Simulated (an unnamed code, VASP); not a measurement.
Two plane-wave programs on InSi2Ru2

Contents of POSCAR:

```
InSi2Ru2
1.0
    6.5548470000      0.0000000000      0.0000000000
    0.0000000000      6.5548470000      0.0000000000
    0.0000000000      0.0000000000      3.7864140000
Ru In Si
4 2 4
Direct
    0.1786400000      0.6786400000      0.5000000000
    0.3213600000      0.1786400000      0.5000000000
    0.8213600000      0.3213600000      0.5000000000
    0.6786400000      0.8213600000      0.5000000000
    0.0000000000      0.0000000000      0.0000000000
    0.5000000000      0.5000000000      0.0000000000
    0.3798700000      0.8798700000      0.0000000000
    0.1201300000      0.3798700000      0.0000000000
    0.6201300000      0.1201300000      0.0000000000
    0.8798700000      0.6201300000      0.0000000000
```

File INCAR.step1:

```
PREC = Accurate ; ENCUT = 520
ISMEAR = -1 ; SIGMA = 0.072
LREAL = F ; LASPH = T
NELM = 80 ; NBANDS = 60
GGA = PE ; ALGO = Normal
EDIFF = 1E-4 ; LWAVE = T
LCHARG = F
```

Contents of INCAR.step2:

```
PREC = Accurate ; ENCUT = 520
EDIFF = 1E-7 ; ISMEAR = -1
SIGMA = 0.072 ; LREAL = F
LASPH = T ; NELM = 80
ALGO = Normal ; ISIF = 2
LWAVE = F ; LCHARG = F
METAGGA = R2SCAN ; LMIXTAU = T
NBANDS = 60 ; ISTART = 1
```

KPOINTS

```
Automatic mesh
0
Gamma
  5 5 9
```

Input for the unnamed code:

```yaml
crystal:
  lattice:
    - [6.554847, 0.0, 0.0]
    - [0.0, 6.554847, 0.0]
    - [0.0, 0.0, 3.786414]
  atoms:
    - { symbol: Ru, position: [0.17864, 0.67864, 0.5] }
    - { symbol: Ru, position: [0.32136, 0.17864, 0.5] }
    - { symbol: Ru, position: [0.82136, 0.32136, 0.5] }
    - { symbol: Ru, position: [0.67864, 0.82136, 0.5] }
    - { symbol: In, position: [0.0, 0.0, 0.0] }
    - { symbol: In, position: [0.5, 0.5, 0.0] }
    - { symbol: Si, position: [0.37987, 0.87987, 0.0] }
    - { symbol: Si, position: [0.12013, 0.37987, 0.0] }
    - { symbol: Si, position: [0.62013, 0.12013, 0.0] }
    - { symbol: Si, position: [0.87987, 0.62013, 0.0] }
  symmetry: { tolerance: 0.0003 }
kpoints:
  mp_grid: { grid: [5, 5, 9], shift: [0, 0, 0] }
  band_path:
    path:
      - [0.0, 0.0, 0.0]
      - [0.0, 0.5, 0.0]
      - [0.5, 0.5, 0.0]
      - [0.0, 0.0, 0.0]
      - [0.0, 0.0, 0.5]
      - [0.0, 0.5, 0.5]
      - [0.5, 0.5, 0.5]
      - [0.0, 0.0, 0.5]
      - [0.0, 0.5, 0.0]
      - [0.0, 0.5, 0.5]
      - [0.5, 0.5, 0.0]
    npoints: 6
magnetization:
  spin_polarized: false
scf:
  occupations: { method: fermi_dirac, width: 0.072 }
  lower_state_search: "off"
  max_iter: 200
hamiltonian:
  pseudopotentials: { kind: paw }
  xc: r2scan
basis:
  ecutwfc: 500
  fft_grid_basis: typed
output:
  forces: true
  stress: true
  eigenvalues: true
  bader: true
  populations: true
  elf: true
  write_potential: true
  volumetric_format: npy
  dos:
    e_range: [-12, 8]
    de: 0.05
    projected: { site_lists: { In: [In], Ru: [Ru], Si: [Si] } }
checkpoint:
  read: saved_state
```

Alike in both runs: task single point; functional r2SCAN; k mesh 5 × 5 × 9; occupations fermi-dirac, width 0.072 eV; no spin polarisation.

|  | VASP | unnamed code |
| --- | --- | --- |
| version | VASP 6.6.1 | unnamed code |
| potentials or method | VASP PAW PBE potentials, release 64 (Ru_pv, In_d, Si) | PAW plane waves |
| plane-wave cutoff (eV) | 520 | 500 |
| valence electrons in the cell | 98 | 106 |

```csv
,VASP,unnamed code,unnamed code less VASP
pressure (GPa),-12.6,-12.8,-0.19
"traceless stress, the component that is largest in VASP (GPa)",-12.23,-12.34,-0.105
rms of the force components (eV/Å),0.358,0.364,+0.0061
```

VASP's potentials were made for PBE, not for r2SCAN. Atom by atom the forces differ by 0.006 eV/Å (rms over components). VASP's potentials hold 98 valence electrons a cell and the unnamed code's 106, so a difference there can come from the potentials and not from the codes.
